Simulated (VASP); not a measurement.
# Ti (P-1) in VASP: single point with PBE

Aim: the single point of Ti with PBE.

Program: VASP 6.6.1. These are calculated values, not measurements. Logs are shortened: lines on timing, memory, paths and dates and some standing lists are left out, and cuts for length are marked.

**1. The cell of the first run**

The typed cell holds 6 atoms: a = 6.885 Å, b = 10.517 Å, c = 2.923 Å, α = 115.37°, β = 130.85°, γ = 102.60°.

**2. Single point, PBE**

INCAR reads:

```
  ALGO = Normal
  EDIFF = 1E-6
  ENCUT = 500
  GGA = PE
  GGA_COMPAT = False
  ISIF = 2
  ISMEAR = 0
  LASPH = True
  LCHARG = False
  LREAL = False
  LWAVE = False
  NBANDS = 45
  NELM = 120
  PREC = Accurate
  SIGMA = 0.1
```

KPOINTS reads:

```
k-points
0
Gamma
  5 4 24
```

POSCAR reads:

```
Ti
1.0
    6.8848400120      0.0000001343      0.0014700855
   -2.2949464705     10.2633135386     -0.0023651760
   -1.9121581497     -1.7108068097      1.4005866905
Ti
6
Direct
    0.3124050230      0.0311315625     -0.0000774354
    0.6457383563      0.6977982291     -0.0000774354
    0.9790716897      0.3644648958     -0.0000774354
    0.6875949770      0.9688684375      0.0000774354
    0.0209283103      0.6355351042      0.0000774354
    0.3542616437      0.3022017709      0.0000774354
```

Potentials or basis: VASP PAW PBE potentials, release 64 (Ti_sv).

Command:

```console
> cat potpaw_PBE.64/Ti_sv/POTCAR > POTCAR
> mpirun -np 1 vasp_std > vasp.out
```

OUTCAR:

```text
EDIFF = 1E-6
   ENCUT = 500
   GGA = PE
   ISIF = 2
   ISMEAR = 0
   LASPH = True
   LREAL = False
   NELM = 120
   PREC = Accurate

 ion  position               nearest neighbor table
   1  0.312  0.031  1.000-   4 2.80   6 2.80   5 2.85   4 2.85   6 2.86   4 2.86
   2  0.646  0.698  1.000-   5 2.80   4 2.80   6 2.85   5 2.85   4 2.86   5 2.86
   3  0.979  0.364  1.000-   6 2.80   5 2.80   4 2.85   6 2.85   5 2.86   6 2.86
   4  0.688  0.969  0.000-   1 2.80   2 2.80   3 2.85   1 2.85   2 2.86   1 2.86
   5  0.021  0.636  0.000-   2 2.80   3 2.80   1 2.85   2 2.85   3 2.86   2 2.86
   6  0.354  0.302  0.000-   3 2.80   1 2.80   2 2.85   3 2.85   1 2.86   3 2.86

  LATTYP: Found a triclinic cell.
 ALAT       =     6.7325793944
 B/A-ratio  =     2.0452310372
 C/A-ratio  =     0.4341809695
 COS(alpha) =     0.0002661936
 COS(beta)  =     0.6337125321
 COS(gamma) =     0.6820904076

  Lattice vectors:

 A1 = (  -1.1483655629,   5.1324202948,  -4.2032301570)
 A2 = (  -9.1797864825,  10.2633134043,  -0.0038352615)
 A3 = (   1.9121581497,   1.7108068097,  -1.4005866905)

Analysis of symmetry for initial positions (statically):
=====================================================================
 Subroutine PRICEL returns following result:

  LATTYP: Found a triclinic cell.
 ALAT       =     2.8013651554
 B/A-ratio  =     1.0435415792
 C/A-ratio  =     1.6384488247
 COS(alpha) =     0.0002661771
 COS(beta)  =     0.0005555336
 COS(gamma) =     0.4792029764

  Lattice vectors:

 A1 = (  -0.0005948849,   0.0005090184,  -2.8013650460)
 A2 = (  -1.9127530346,  -1.7102977913,  -1.4007783555)
 A3 = (  -3.0599288274,   3.4211044688,  -0.0012784205)

   3 primitive cells build up your supercell.

 Routine SETGRP: Setting up the symmetry group for a
 triclinic supercell.

 Subroutine GETGRP returns: Found  2 space group operations
 (whereof  2 operations were pure point group operations)
 out of a pool of  2 trial point group operations.

The static configuration has the point symmetry S_2 .

Analysis of symmetry for dynamics (positions and initial velocities):
=====================================================================
 Subroutine PRICEL returns following result:

  LATTYP: Found a triclinic cell.
 ALAT       =     2.8013651554
 B/A-ratio  =     1.0435415792
 C/A-ratio  =     1.6384488247
 COS(alpha) =     0.0002661771
 COS(beta)  =     0.0005555336
 COS(gamma) =     0.4792029764

  Lattice vectors:

 A1 = (  -0.0005948849,   0.0005090184,  -2.8013650460)
 A2 = (  -1.9127530346,  -1.7102977913,  -1.4007783555)
 A3 = (  -3.0599288274,   3.4211044688,  -0.0012784205)

   3 primitive cells build up your supercell.

 Routine SETGRP: Setting up the symmetry group for a
 triclinic supercell.

 Subroutine GETGRP returns: Found  2 space group operations
 (whereof  2 operations were pure point group operations)
 out of a pool of  2 trial point group operations.

The dynamic configuration has the point symmetry S_2 .

 Subroutine INISYM returns: Found  2 space group operations
 (whereof  2 operations are pure point group operations),
 and found     3 'primitive' translations

----------------------------------------------------------------------------------------

                                     Primitive cell

  volume of cell :      32.9913

  direct lattice vectors                    reciprocal lattice vectors
    -0.000594885  0.000509018 -2.801365046     0.145322878  0.129847335 -0.356976095
    -1.912753035 -1.710297791 -1.400778356    -0.290493313 -0.259825110  0.000014477
    -3.059928827  3.421104469 -0.001278421    -0.145246674  0.162390713  0.000060351

  length of vectors
     2.801365155  2.923341018  4.589893446     0.406707514  0.389737672  0.217870015

  position of ions in fractional coordinates (direct lattice)
     0.343614021  0.312849393  0.749858102
     0.656385979  0.687150606  0.250141898

  ion indices of the primitive-cell ions
   primitive index   ion index
                 1           1
                 2           6

----------------------------------------------------------------------------------------

 KPOINTS: k-points

Automatic generation of k-mesh.
 Grid dimensions read from file:
 generate k-points for:    5    4   24

 Generating k-lattice:

  Cartesian coordinates                     Fractional coordinates (reciprocal lattice)
     0.029039170  0.006504322  0.047590859     0.200000000  0.000000000  0.000000000
    -0.000006353  0.024364041  0.029751831     0.000000000  0.250000000  0.000000000
    -0.000006352  0.000005435  0.029747405    -0.000000000  0.000000000  0.041666667

  Length of vectors
     0.056129043  0.038454882  0.029747406

  Shift w.r.t. Gamma in fractional coordinates (k-lattice)
     0.000000000  0.000000000  0.000000000

 Subroutine IBZKPT returns following result:
 ===========================================

 Found    242 irreducible k-points:

 Following reciprocal coordinates:
            Coordinates               Weight
  0.000000  0.000000  0.000000      1.000000
  0.200000  0.000000  0.000000      2.000000
  0.400000  0.000000  0.000000      2.000000
 -0.000000  0.250000 -0.000000      2.000000
  0.200000  0.250000 -0.000000      2.000000
  0.400000  0.250000  0.000000      2.000000
[... 16 lines left out ...]
  0.200000  0.500000  0.041667      2.000000
  0.400000  0.500000  0.041667      2.000000
 [... further k-points ...]
   k-points           NKPTS =    242   k-points in BZ     NKDIM =    242   number of bands    NBANDS=     45
   number of dos      NEDOS =    301   number of ions     NIONS =      6
   total plane-waves  NPLWV =  96000
   dimension x,y,z NGX =    50 NGY =   80 NGZ =   24
   dimension x,y,z NGXF=   100 NGYF=  160 NGZF=   48
   ions per type =               6
   NGX,Y,Z   is equivalent  to a cutoff of  12.07, 12.65, 13.65 a.u.
   NGXF,Y,Z  is equivalent  to a cutoff of  24.15, 25.29, 27.30 a.u.
 SYSTEM =  unknown system
   PREC   = accura    normal or accurate (medium, high low for compatibility)
   ISTART =      0    job   : 0-new  1-cont  2-samecut
   ICHARG =      2    charge: 1-file 2-atom 10-const
   ISPIN  =      1    spin polarized calculation?
   LNONCOLLINEAR =      F non collinear calculations
   LSORBIT =      F    spin-orbit coupling
   LASPH  =      T    aspherical Exc in radial PAW
   ENCUT  =  500.0 eV  36.75 Ry    6.06 a.u.  12.55 19.17  5.33*2*pi/ulx,y,z
   NELM   =    120;   NELMIN=  2; NELMDL= -5     # of ELM steps
   EDIFF  = 0.1E-05   stopping-criterion for ELM
   LREAL  =      F    real-space projection
   EDIFFG = 0.1E-04   stopping-criterion for IOM
   NSW    =      0    number of steps for IOM
   IBRION =     -1    ionic relax: 0-MD 1-quasi-New 2-CG
   NFREE  =      0    steps in history (QN), initial steepest desc. (CG)
   ISIF   =      2    stress and relaxation
   ISYM   =      2    0-nonsym 1-usesym 2-fastsym
   POTIM  = 0.5000    time-step for ionic-motion
   TEBEG  =    0.0;   TEEND  =   0.0 temperature during run
   PSTRESS=    0.0 pullay stress
   NELECT =      72.0000    total number of electrons
   NUPDOWN=      -1.0000    fix difference up-down
   EMIN   =  10.00;   EMAX   =-10.00  energy-range for DOS
   EFERMI =   0.00;   METHOD = LEGACY
   ISMEAR =     0;   SIGMA  =   0.10  broadening in eV -4-tet -1-fermi 0-gaus
   EFERMI_NEDOS =   21; number of points for ismear=-14 and -15
   IALGO  =     38    algorithm
   IMIX   =      4    mixing-type and parameters
     AMIX     =   0.40;   BMIX     =  1.00
     AMIX_MAG =   1.60;   BMIX_MAG =  1.00
  volume/ion in A,a.u.               =      16.50       111.32
  Fermi-wavevector in a.u.,A,eV,Ry     =   1.472353  2.782344 29.495029  2.167823
  Thomas-Fermi vector in A             =   2.587378
   LORBIT       =      0    0 simple, 1 ext, 2 COOP (PROOUT), +10 PAW based schemes
   GGA     = PE    functional components
   LHFCALC =     F    Hartree Fock is set to
   AEXX    =    0.0000 exact exchange contribution
   IVDW    =     0    specifies the selected vdW correction
   LEPSILON=     F    determine dielectric tensor
   LRPA    =     F    only Hartree local field effects (RPA)
 non-spin polarized calculation
 Gauss-broadening in eV      SIGMA  =   0.10
  energy-cutoff  :      500.00
  volume of cell :       98.97
 maximum number of plane-waves:      2539
 NGX is ok and might be reduce to    50

 number of electron      72.0000001 magnetization

 Free energy of the ion-electron system (eV)
  ---------------------------------------------------
  ext. energy  EPLUGINS =         0.00000000
  ---------------------------------------------------
  free energy    TOTEN  =       -46.88550115 eV

  energy without entropy =      -46.85040532  energy(sigma->0) =      -46.86795324

 E-fermi :   8.8588     XC(G=0): -11.7427

 val. band max:        8.8566566648   @ k =  -0.2000   0.5000   0.3750
 cond. band min:       8.8595222112   @ k =   0.4000  -0.2500   0.4167
 fundamental gap:      0.0028655464
 Fermi energy:         8.8588375324

 k-point     1 :       0.0000    0.0000    0.0000
  band No.  band energies     occupation
      1     -47.8843      2.00000
      2     -47.7522      2.00000
      3     -47.7522      2.00000
      4     -47.7204      2.00000
      5     -47.7035      2.00000
      6     -47.7035      2.00000
[... 37 lines left out ...]
     44      10.1269      0.00000
     45      10.1299      0.00000

 k-point     2 :       0.2000    0.0000    0.0000
  band No.  band energies     occupation
      1     -47.8603      2.00000
      2     -47.7897      2.00000
      3     -47.7473      2.00000
      4     -47.7247      2.00000
      5     -47.7118      2.00000
      6     -47.6825      2.00000
[... 37 lines left out ...]
     44      10.2163      0.00000
     45      10.2329      0.00000

 k-point     3 :       0.4000    0.0000    0.0000
  band No.  band energies     occupation
      1     -47.8071      2.00000
      2     -47.8019      2.00000
      3     -47.7903      2.00000
      4     -47.7434      2.00000
      5     -47.6932      2.00000
      6     -47.6809      2.00000
[... 997 lines left out ...]
     44      10.0316      0.00000
     45      10.2686      0.00000

 k-point    24 :       0.4000    0.5000    0.0417
  band No.  band energies     occupation
      1     -47.8198      2.00000
      2     -47.8065      2.00000
      3     -47.7482      2.00000
      4     -47.7340      2.00000
      5     -47.7322      2.00000
      6     -47.6723      2.00000
[... 37 lines left out ...]
     44      10.0072      0.00000
     45      10.2524      0.00000

 [... further k-points ...]

------------------------ aborting loop because EDIFF is reached ----------------------------------------

  FORCE on cell =-STRESS in cart. coord.  units (eV):
  Direction    XX          YY          ZZ          XY          YZ          ZX
  --------------------------------------------------------------------------------------
  -------------------------------------------------------------------------------------
  Total        2.6951794      2.8304069      5.7246984     -0.5695173      0.0050127      0.0023799
  in kB       43.6291878     45.8182318     92.6706189     -9.2192669      0.0811451      0.0385258
  external PRESSURE =      60.7060128 kB  Pullay stress =       0.0000000 kB

 VOLUME and BASIS-vectors are now :
 -----------------------------------------------------------------------------
  energy-cutoff  :      500.00
  volume of cell :       98.97
      direct lattice vectors                 reciprocal lattice vectors
     6.884840012  0.000000134  0.001470086     0.145195848  0.032521612  0.237954295
    -2.294946470 10.263313539 -0.002365176    -0.000025413  0.097456162  0.119007323
    -1.912158150 -1.710806810  1.400586690    -0.000152444  0.000130439  0.713937714

 POSITION                                       TOTAL-FORCE (eV/Angst)
 -----------------------------------------------------------------------------------
      0.16740     -1.39116      1.40086        -0.001722     -0.000376      0.000331
      0.93239      5.45105      1.39978        -0.001722     -0.000376      0.000331
      3.99231      2.02994      1.40106        -0.001722     -0.000376      0.000331
      2.51033      9.94367     -0.00117         0.001722      0.000376     -0.000331
     -1.31458      6.52256     -0.00136         0.001722      0.000376     -0.000331
      1.74535      3.10146     -0.00009         0.001722      0.000376     -0.000331
 -----------------------------------------------------------------------------------
    total drift:                                0.000000     -0.000000     -0.000000

  FREE ENERGIE OF THE ION-ELECTRON SYSTEM (eV)
  ---------------------------------------------------
  free  energy   TOTEN  =       -46.8855011483 eV

  energy  without entropy=      -46.8504053219  energy(sigma->0) =      -46.86795324
```

Wall time 14 min (1 thread of Intel Xeon 6975P-C (Granite Rapids), shared host); peak memory 0.79 GiB.

What came out:

```
Free energy            : -46.8855 eV
Pressure               : 6.1 GPa
Band gap on the k mesh : zero (bands 36 and 37 overlap by 0.95 eV)
```

Stress tensor (GPa, compression positive):
```
 4.36 -0.92  0.00
-0.92  4.58  0.01
 0.00  0.01  9.27
```

Caveat: the cell stands under pressure.
